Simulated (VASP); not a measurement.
# Ca2Si3N3 (R32) in VASP: a series of runs

Ca2Si3N3 is run at these levels: r2SCAN, PBE; tasks: single point, relaxation of cell and atoms.

All numbers are computed with VASP 6.6.1; they aren't measurements. Logs are shortened: lines on timing, memory, paths and dates and some standing lists are left out, and cuts for length are marked.

## (1) The cell of the first run

The structure is trigonal, space group R32 (No. 155). The conventional cell has a = 7.019 Å, b = 7.019 Å, c = 8.445 Å, α = 90.00°, β = 90.00°, γ = 120.00°. Ca (site symmetry 3) has 6 N at 2.64 to 2.76 Å and 6 Si at 2.96 to 3.02 Å and 1 Ca at 3.04 Å within 3.5 Å. Within 2.4 Å of Si (site symmetry 2) lie 2 N at 1.78 Å and 2 Si at 2.35 Å. Within 2.4 Å of N (site symmetry 2) lie 2 Si at 1.78 Å.

## (2) Single point, r2SCAN

File POSCAR:

```
Ca2Si3N3
1.0
    3.5096181884      2.0262790059      2.8149272176
   -3.5096181884      2.0262790059      2.8149272176
    0.0000000000     -4.0525580117      2.8149272176
Ca Si N
2 3 3
Direct
    0.8198506767      0.8198506767      0.8198506767
    0.1801493233      0.1801493233      0.1801493233
    0.3067399242      0.5000000000      0.6932600758
    0.6932600758      0.3067399242      0.5000000000
    0.5000000000      0.6932600758      0.3067399242
    0.6925986700      0.0000000000      0.3074013300
    0.3074013300      0.6925986700      0.0000000000
    0.0000000000      0.3074013300      0.6925986700
```

File INCAR.step1:

```
ALGO     = Normal         # electronic algorithm
EDIFF    = 1E-4           # SCF threshold, eV
ENCUT    = 520            # plane-wave cutoff, eV
GGA      = PE             # functional
ISMEAR   = 0              # smearing method
LASPH    = True           # aspherical terms in the spheres
LCHARG   = False          # write CHGCAR
LREAL    = False          # projectors in reciprocal space
LWAVE    = True           # write WAVECAR
NBANDS   = 34             # bands
NELM     = 80             # most SCF steps
PREC     = Accurate       # precision mode
SIGMA    = 0.1            # smearing width, eV
```

File INCAR.step2:

```
ALGO     = Normal         # electronic algorithm
EDIFF    = 1E-6           # SCF threshold, eV
ENCUT    = 520            # plane-wave cutoff, eV
ISIF     = 2              # what is computed and relaxed
ISMEAR   = 0              # smearing method
ISTART   = 1            
LASPH    = True           # aspherical terms in the spheres
LCHARG   = False          # write CHGCAR
LMIXTAU  = True         
LREAL    = False          # projectors in reciprocal space
LWAVE    = False          # write WAVECAR
METAGGA  = R2SCAN         # meta-GGA
NBANDS   = 34             # bands
NELM     = 80             # most SCF steps
PREC     = Accurate       # precision mode
SIGMA    = 0.1            # smearing width, eV
```

File KPOINTS:

```
k-points
0
Gamma
  6 6 6
```

Potentials or basis: VASP PAW PBE potentials, release 64 (Ca_sv, Si, N).

Started as:

```bash
cat potpaw_PBE.64/Ca_sv/POTCAR potpaw_PBE.64/Si/POTCAR potpaw_PBE.64/N/POTCAR > POTCAR
cp INCAR.step1 INCAR
mpirun -np 1 vasp_std > vasp.out
cp INCAR.step2 INCAR
mpirun -np 1 vasp_std > vasp.out
```

OUTCAR:

```text
EDIFF = 1E-6
   ENCUT = 520
   ISIF = 2
   ISMEAR = 0
   ISTART = 1
   LASPH = True
   LREAL = False
   METAGGA = R2SCAN
   NELM = 80
   PREC = Accurate

 ion  position               nearest neighbor table
   1  0.820  0.820  0.820-   3 2.96   4 2.96   5 2.96   5 3.02   4 3.02   3 3.02   2 3.04
   2  0.180  0.180  0.180-   5 2.96   4 2.96   3 2.96   3 3.02   4 3.02   5 3.02   1 3.04
   3  0.307  0.500  0.693-   7 1.78   8 1.78   4 2.35   5 2.35   1 2.96   2 2.96   2 3.02   1 3.02

   4  0.693  0.307  0.500-   6 1.78   8 1.78   3 2.35   5 2.35   1 2.96   2 2.96   1 3.02   2 3.02

   5  0.500  0.693  0.307-   7 1.78   6 1.78   4 2.35   3 2.35   2 2.96   1 2.96   1 3.02   2 3.02

   6  0.693  0.000  0.307-   4 1.78   5 1.78
   7  0.307  0.693  0.000-   3 1.78   5 1.78
   8  0.000  0.307  0.693-   4 1.78   3 1.78

  LATTYP: Found a trigonal (rhomboedric) cell.
 ALAT       =     4.9342721529
 COS(alpha) =    -0.0118206549

  Lattice vectors:

 A1 = (   3.5096181884,   2.0262790059,   2.8149272176)
 A2 = (  -3.5096181884,   2.0262790059,   2.8149272176)
 A3 = (   0.0000000000,  -4.0525580117,   2.8149272176)

Analysis of symmetry for initial positions (statically):
=====================================================================
 Subroutine PRICEL returns:
 Original cell was already a primitive cell.

 Routine SETGRP: Setting up the symmetry group for a
 trigonal (rhombohedral) supercell.

 Subroutine GETGRP returns: Found  6 space group operations
 (whereof  6 operations were pure point group operations)
 out of a pool of 12 trial point group operations.

The static configuration has the point symmetry D_3 .

Analysis of symmetry for dynamics (positions and initial velocities):
=====================================================================
 Subroutine PRICEL returns:
 Original cell was already a primitive cell.

 Routine SETGRP: Setting up the symmetry group for a
 trigonal (rhombohedral) supercell.

 Subroutine GETGRP returns: Found  6 space group operations
 (whereof  6 operations were pure point group operations)
 out of a pool of 12 trial point group operations.

The dynamic configuration has the point symmetry D_3 .

 Subroutine INISYM returns: Found  6 space group operations
 (whereof  6 operations are pure point group operations),
 and found     1 'primitive' translations

----------------------------------------------------------------------------------------

                                     Primitive cell

  volume of cell :     120.1095

  direct lattice vectors                    reciprocal lattice vectors
     3.509618188  2.026279006  2.814927218     0.142465640  0.082252575  0.118416324
    -3.509618188  2.026279006  2.814927218    -0.142465640  0.082252575  0.118416324
     0.000000000 -4.052558012  2.814927218     0.000000000 -0.164505151  0.118416324

  length of vectors
     4.934272153  4.934272153  4.934272153     0.202692798  0.202692798  0.202692798

  position of ions in fractional coordinates (direct lattice)
     0.819850677  0.819850677  0.819850677
     0.180149323  0.180149323  0.180149323
     0.306739924  0.500000000  0.693260076
     0.693260076  0.306739924  0.500000000
     0.500000000  0.693260076  0.306739924
     0.692598670  0.000000000  0.307401330
     0.307401330  0.692598670  0.000000000
     0.000000000  0.307401330  0.692598670

  ion indices of the primitive-cell ions
   primitive index   ion index
                 1           1
                 2           2
                 3           3
                 4           4
                 5           5
                 6           6
                 7           7
                 8           8

----------------------------------------------------------------------------------------

 KPOINTS: k-points

Automatic generation of k-mesh.
 Grid dimensions read from file:
 generate k-points for:    6    6    6

 Generating k-lattice:

  Cartesian coordinates                     Fractional coordinates (reciprocal lattice)
[... 49 lines left out ...]
  ext. energy  EPLUGINS =         0.00000000
  ---------------------------------------------------
  free energy    TOTEN  =       -73.42992399 eV

  energy without entropy =      -73.41344805  energy(sigma->0) =      -73.42168602

 E-fermi :   6.6655     XC(G=0): -10.6381

 val. band max:        6.6403353476   @ k =  -0.1667   0.5000   0.1667
 cond. band min:       6.6806570837   @ k =   0.5000   0.3333   0.0000
 fundamental gap:      0.0403217361
 Fermi energy:         6.6655107527

 k-point     1 :       0.0000    0.0000    0.0000
  band No.  band energies     occupation
      1     -36.7651      2.00000
      2     -36.7125      2.00000
      3     -17.1089      2.00000
      4     -16.9619      2.00000
      5     -16.9619      2.00000
      6     -16.9365      2.00000
[... 26 lines left out ...]
     33      10.9963      0.00000
     34      11.3840      0.00000

 k-point     2 :       0.1667    0.0000    0.0000
  band No.  band energies     occupation
      1     -36.7645      2.00000
      2     -36.7130      2.00000
      3     -17.1104      2.00000
      4     -16.9868      2.00000
      5     -16.9484      2.00000
      6     -16.9449      2.00000
[... 26 lines left out ...]
     33      10.9982      0.00000
     34      11.3196      0.00000

 k-point     3 :       0.3333    0.0000    0.0000
  band No.  band energies     occupation
      1     -36.7632      2.00000
      2     -36.7140      2.00000
      3     -17.1130      2.00000
      4     -17.0146      2.00000
      5     -16.9512      2.00000
      6     -16.9404      2.00000
[... 26 lines left out ...]
     33      11.0940      0.00000
     34      11.2872      0.00000
[... 704 lines left out ...]
 k-point    23 :       0.5000    0.5000    0.1667
  band No.  band energies     occupation
      1     -36.7601      2.00000
      2     -36.7160      2.00000
      3     -17.1471      2.00000
      4     -17.0650      2.00000
      5     -16.9871      2.00000
      6     -16.9280      2.00000
[... 26 lines left out ...]
     33      11.0342      0.00000
     34      11.1297      0.00000

 k-point    24 :      -0.3333    0.5000    0.1667
  band No.  band energies     occupation
      1     -36.7606      2.00000
      2     -36.7157      2.00000
      3     -17.1387      2.00000
      4     -17.0514      2.00000
      5     -16.9928      2.00000
      6     -16.9251      2.00000
[... 26 lines left out ...]
     33      11.0425      0.00000
     34      11.3421      0.00000

 [... further k-points ...]

------------------------ aborting loop because EDIFF is reached ----------------------------------------

  FORCE on cell =-STRESS in cart. coord.  units (eV):
  Direction    XX          YY          ZZ          XY          YZ          ZX
  --------------------------------------------------------------------------------------
  -------------------------------------------------------------------------------------
  Total       -1.7358876     -1.7358876     -2.2907784      0.0000000     -0.0000000      0.0000000
  in kB      -23.1555253    -23.1555253    -30.5573804      0.0000000     -0.0000000      0.0000000
  external PRESSURE =     -25.6228104 kB  Pullay stress =       0.0000000 kB

 VOLUME and BASIS-vectors are now :
 -----------------------------------------------------------------------------
  energy-cutoff  :      520.00
  volume of cell :      120.11
      direct lattice vectors                 reciprocal lattice vectors
     3.509618188  2.026279006  2.814927218     0.142465640  0.082252575  0.118416324
    -3.509618188  2.026279006  2.814927218    -0.142465640  0.082252575  0.118416324
     0.000000000 -4.052558012  2.814927218     0.000000000 -0.164505151  0.118416324

 POSITION                                       TOTAL-FORCE (eV/Angst)
 -----------------------------------------------------------------------------------
      0.00000      0.00000      6.92346         0.000000      0.000000      0.034283
      0.00000      0.00000      1.52132         0.000000     -0.000000     -0.034283
     -0.67827     -1.17480      4.22239        -0.008818     -0.015274     -0.000000
      1.35654      0.00000      4.22239         0.017637     -0.000000     -0.000000
     -0.67827      1.17480      4.22239        -0.008818      0.015274     -0.000000
      2.43076      0.15764      2.81493        -0.086814     -0.150366     -0.000000
     -1.35190      2.02628      2.81493         0.173628     -0.000000     -0.000000
     -1.07886     -2.18392      2.81493        -0.086814      0.150366     -0.000000
 -----------------------------------------------------------------------------------
    total drift:                               -0.000000     -0.000000      0.000000

  FREE ENERGIE OF THE ION-ELECTRON SYSTEM (eV)
  ---------------------------------------------------
  free  energy   TOTEN  =       -73.4299239853 eV

  energy  without entropy=      -73.4134480453  energy(sigma->0) =      -73.42168602
```

Wall time 9.2 min (1 thread of Oxide Virtual Turin-like, shared host); peak memory 0.29 GiB.

Results:

```yaml
Free_energy: -73.4299 eV
Pressure: -2.6 GPa
Largest_force: 0.174 eV/Å
Band_gap_on_the_k_mesh: zero (an odd number of electrons rules out a gap without spin polarisation)
```

Forces on the atoms (eV/Å):
```
Ca   0.000  0.000  0.034
Ca   0.000  0.000 -0.034
Si  -0.009 -0.015  0.000
Si   0.018  0.000  0.000
Si  -0.009  0.015  0.000
N   -0.087 -0.150  0.000
N    0.174  0.000  0.000
N   -0.087  0.150  0.000
```

Stress tensor (GPa, compression positive):
```
-2.32  0.00  0.00
 0.00 -2.32  0.00
 0.00  0.00 -3.06
```

Caveat: the PAW data sets were made with another functional, which shifts forces and pressure a little; an odd number of electrons without spin polarisation forces a metal; a magnetic or distorted state may lie lower.

## (3) Relaxation of cell and atoms, PBE

File INCAR:

```
SYSTEM = Ca2Si3N3
ALGO     = Fast           ! electronic algorithm
EDIFF    = 1E-7           ! SCF threshold, eV
EDIFFG   = -0.01          ! ionic threshold
ENCUT    = 600            ! plane-wave cutoff, eV
GGA      = PE             ! functional
IBRION   = 2              ! ionic algorithm
ISIF     = 3              ! what is computed and relaxed
ISMEAR   = 0              ! smearing method
LASPH    = .True.         ! aspherical terms in the spheres
LCHARG   = .False.        ! write CHGCAR
LREAL    = .False.        ! projectors in reciprocal space
LWAVE    = .False.        ! write WAVECAR
NELM     = 80             ! most SCF steps
NSW      = 100            ! ionic steps
PREC     = Accurate       ! precision mode
SIGMA    = 0.1            ! smearing width, eV
```

File KPOINTS:

```
k-points
0
Gamma
  6 6 6
  0 0 0
```

File POSCAR:

```
Ca2Si3N3
1.0
    3.5064142602      2.0244292170      2.8168940207
   -3.5064142602      2.0244292170      2.8168940207
    0.0000000000     -4.0488584340      2.8168940207
Ca Si N
2 3 3
Direct
    0.8193704614      0.8193704614      0.8193704614
    0.1806295386      0.1806295386      0.1806295386
    0.3067150481      0.5000000000      0.6932849519
    0.6932849519      0.3067150481      0.5000000000
    0.5000000000      0.6932849519      0.3067150481
    0.6928489269      0.0000000000      0.3071510731
    0.3071510731      0.6928489269      0.0000000000
    0.0000000000      0.3071510731      0.6928489269
```

Potentials or basis: VASP PAW PBE potentials, release 64 (Ca_sv, Si, N).

Started as:

```bash
cat potpaw_PBE.64/Ca_sv/POTCAR potpaw_PBE.64/Si/POTCAR potpaw_PBE.64/N/POTCAR > POTCAR
mpirun -np 1 vasp_std > vasp.out
```

It took 9.6 min on 1 thread of Oxide Virtual Turin-like, shared host; peak memory 0.3 GiB.

Results (log left out):

* Free energy: -49.6972 eV
* Relaxed volume: 15.02 Å³/atom
* Relaxed cell: a = 4.935 Å, b = 4.935 Å, c = 4.935 Å, α = 90.68°, β = 90.68°, γ = 90.68°
* Space group after relaxing (to 0.1 Å): R32 (No. 155)
* Energy gained by relaxing: 0.1 meV/atom
* Ionic steps: 6
* Pressure after relaxing: 0.0 GPa
* Largest force after relaxing: 0.008 eV/Å
* Band gap on the k mesh: zero (an odd number of electrons rules out a gap without spin polarisation)

Forces on the atoms (eV/Å):
```
Ca   0.000  0.000 -0.004
Ca   0.000  0.000  0.004
Si  -0.001 -0.003  0.000
Si   0.003  0.000  0.000
Si  -0.001  0.003  0.000
N   -0.004 -0.007  0.000
N    0.008  0.000  0.000
N   -0.004  0.007  0.000
```

Step by step:
| step | energy change (eV) | largest force (eV/Å) | pressure (GPa) | volume (Å³) |
| --- | --- | --- | --- | --- |
| 1 | 0.0000 | 0.0416 | 0.04 | 119.97 |
| 2 | -0.0004 | 0.0329 | 0.09 | 120.05 |
| 3 | -0.0004 | 0.0347 | 0.09 | 120.05 |
| 4 | -0.0005 | 0.0176 | -0.07 | 120.24 |
| 5 | -0.0005 | 0.0172 | -0.05 | 120.22 |
| 6 | -0.0006 | 0.0083 | -0.01 | 120.18 |

Final structure:
```
Ca Si N
1.0
     3.51051    2.02679    2.81516
    -3.51051    2.02679    2.81516
     0.00000   -4.05359    2.81516
Ca Si N
2 3 3
Direct
  0.81989 0.81989 0.81989
  0.18011 0.18011 0.18011
  0.30684 0.50000 0.69316
  0.69316 0.30684 0.50000
  0.50000 0.69316 0.30684
  0.69226 0.00000 0.30774
  0.30774 0.69226 0.00000
  0.00000 0.30774 0.69226
```

Levels at points of the mesh, in eV from the Fermi level:
```
           k point  band 21  band 22  band 23  band 24  band 25  band 26  band 27  band 28
(0.00, 0.00, 0.00)    -2.49    -2.49    -2.45     0.01     0.27     2.29     2.53     2.53
(0.50, 0.00, 0.00)    -3.39    -2.44    -1.66    -0.33     0.86     2.17     2.42     2.77
(0.50, 0.50, 0.00)    -2.88    -1.71    -1.41    -0.03     0.90     1.85     1.98     2.47
(0.50, 0.50, 0.50)    -3.29    -1.04    -1.04    -0.52     1.38     1.38     2.17     2.32
```

Caveat: an odd number of electrons without spin polarisation forces a metal; a magnetic or distorted state may lie lower.

## (4) Single point, PBE

File INCAR:

```
PREC = Accurate ; ENCUT = 520
EDIFF = 1E-6 ; ISMEAR = 0
SIGMA = 0.1 ; LREAL = False
LASPH = True ; NELM = 80
ALGO = Fast ; ISIF = 2
LWAVE = False ; LCHARG = False
GGA = PE ; NBANDS = 34
```

File KPOINTS:

```
Automatic mesh
0
Gamma
  6 6 6
```

File POSCAR:

```
Ca2Si3N3
1.0
    3.5096182580      2.0262790460      2.8149272087
   -3.5096182580      2.0262790460      2.8149272087
    0.0000000000     -4.0525580920      2.8149272087
Ca Si N
2 3 3
Direct
    0.8198506772      0.8198506772      0.8198506772
    0.1801493228      0.1801493228      0.1801493228
    0.3067399247      0.5000000000      0.6932600753
    0.6932600753      0.3067399247      0.5000000000
    0.5000000000      0.6932600753      0.3067399247
    0.6925986891      0.0000000000      0.3074013109
    0.3074013109      0.6925986891      0.0000000000
    0.0000000000      0.3074013109      0.6925986891
```

Started as:

```bash
cat potpaw_PBE.64/Ca_sv/POTCAR potpaw_PBE.64/Si/POTCAR potpaw_PBE.64/N/POTCAR > POTCAR
mpirun -np 1 vasp_std > vasp.out
```

Run time: 4.7 min. Hardware: 1 thread of Oxide Virtual Turin-like, shared host; peak memory 0.27 GiB.

The run converged. Its results:

| Property | Result |
| --- | --- |
| Free energy | -49.6919 eV |
| Pressure | 0.0 GPa |
| Largest force | 0.018 eV/Å |
| Band gap on the k mesh | zero (an odd number of electrons rules out a gap without spin polarisation) |

Forces on the atoms (eV/Å):
```
Ca   0.000  0.000  0.003
Ca   0.000  0.000 -0.003
Si   0.003  0.006  0.000
Si  -0.006  0.000  0.000
Si   0.003 -0.006  0.000
N   -0.009 -0.016  0.000
N    0.018  0.000  0.000
N   -0.009  0.016  0.000
```

Levels at points of the mesh, in eV from the Fermi level:
```csv
k point,band 22,band 23,band 24,band 25,band 26,band 27
"(0.00, 0.00, 0.00)",-2.50,-2.45,0.01,0.27,2.30,2.53
"(0.50, 0.00, 0.00)",-2.44,-1.66,-0.33,0.86,2.17,2.42
"(0.50, 0.50, 0.00)",-1.71,-1.41,-0.03,0.90,1.85,1.97
"(0.50, 0.50, 0.50)",-1.04,-1.04,-0.52,1.37,1.37,2.17
```

Caveat: an odd number of electrons without spin polarisation forces a metal; a magnetic or distorted state may lie lower.

## (5) Single point, PBE

File INCAR:

```
ALGO = Fast
EDIFF = 1E-7
ENCUT = 520
GGA = PE
ISIF = 2
ISMEAR = 0
LASPH = True
LCHARG = True
LELF = True
LREAL = False
LVHAR = True
LWAVE = False
NBANDS = 34
NELM = 100
PREC = Accurate
SIGMA = 0.2
```

File KPOINTS:

```
k-points
0
Gamma
  6 6 6
```

Edit POSCAR of step 4 so:

```diff
@@ -14,3 +14,3 @@
     0.6925986891      0.0000000000      0.3074013109
-    0.3074013109      0.6925986891      0.0000000000
-    0.0000000000      0.3074013109      0.6925986891
+    0.3074013109      0.6925986891      1.0000000000
+    1.0000000000      0.3074013109      0.6925986891
```

Started as:

```bash
cat potpaw_PBE.64/Ca_sv/POTCAR potpaw_PBE.64/Si/POTCAR potpaw_PBE.64/N/POTCAR > POTCAR
mpirun -np 1 vasp_std > vasp.out
```

Wall time 17 min (1 thread of Oxide Virtual Turin-like, shared host); peak memory 0.28 GiB.

The run converged, but its numbers aren't listed here, since they failed a check.

Caveat: an odd number of electrons without spin polarisation forces a metal; a magnetic or distorted state may lie lower.

## (6) Overview

| task | level | cell | cutoff (eV) | gap on the mesh (eV) | pressure (GPa) | largest force (eV/Å) |
| --- | --- | --- | --- | --- | --- | --- |
| single point | r2SCAN | a = 4.934 Å, angles 90.7°, 8 atoms, atomic positions A | 520 | none | -2.6 | 0.17 |
| relaxation of cell and atoms | PBE | relaxed from a = 4.932 Å, angles 90.6°, 8 atoms, atomic positions B | 600 | none | 0.0 | 0.01 |
| single point | PBE | a = 4.934 Å, angles 90.7°, 8 atoms, atomic positions A | 520 | none | 0.0 | 0.02 |

Alike in all rows: potentials or basis VASP PAW PBE potentials, release 64 (Ca_sv, Si, N); no spin polarisation; k mesh 6 × 6 × 6; smearing gaussian 0.1 eV.

Caveats: an odd number of electrons without spin polarisation forces a metal; a magnetic or distorted state may lie lower; the PAW data sets were made with another functional, which shifts forces and pressure a little (at least some runs).

Total energies depend on the potentials used, so only differences within one code and one set of settings carry meaning.

The gap in the log of VASP goes by the Fermi energy; the results here count the filled bands.